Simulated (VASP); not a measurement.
Wanted: the native input for a VASP 6.6.1 run.

```
Task                   : single point
Functional             : PBE
Potentials or basis    : VASP PAW PBE potentials, release 64 (Ga_d)
Cutoff                 : 520 eV
k mesh                 : 8 × 6 × 2
Occupations            : gaussian, width 0.1 eV
Spin                   : no spin polarisation
Dipole correction      : no
Further INCAR settings : ALGO = Fast; EDIFF = 1e-06; NBANDS = 34
```

The structure of Ga lies in POSCAR:

```
Ga
1.0
    2.7634601245      0.0694227131     -0.0304490256
   -1.2787532667      2.6087232026     -0.0049019318
   -0.4325919190     -1.2285404354     10.4196044695
Ga
4
Direct
    0.1087500180      0.7219876129      0.1272016714
    0.5991693864      0.7137356232      0.6274473852
    0.4008306136      0.2862643768      0.3725526148
    0.8912499820      0.2780123871      0.8727983286
```

The input as run:

INCAR

```
PREC = Accurate ; ENCUT = 520
EDIFF = 1E-6 ; ISMEAR = 0
SIGMA = 0.1 ; LREAL = False
LASPH = True ; NELM = 60
ALGO = Fast ; ISIF = 2
LWAVE = False ; LCHARG = True
GGA = PE ; LELF = True
LVHAR = True ; NBANDS = 34
```

KPOINTS

```
regular mesh
0
Gamma
  8 6 2
```

Potentials or basis: VASP PAW PBE potentials, release 64 (Ga_d).

Run with:

```console
$ cat potpaw_PBE.64/Ga_d/POTCAR > POTCAR
$ mpirun -np 1 vasp_std > vasp.out
```

Results of the run:

```json
{
 "Pressure": "0.0 GPa",
 "Largest force": "0.003 eV/Å",
 "Band gap on the k mesh": "zero (bands 26 and 27 overlap by 4.72 eV)"
}
```

Caveat: the k points lie up to 0.39 Å⁻¹ apart, too coarse for converged energies and pressures of a metal.

Run time: 84 s on 1 thread of Intel(R) Xeon(R) Platinum 8488C (Sapphire Rapids), on a shared host, peak memory 0.25 GiB.
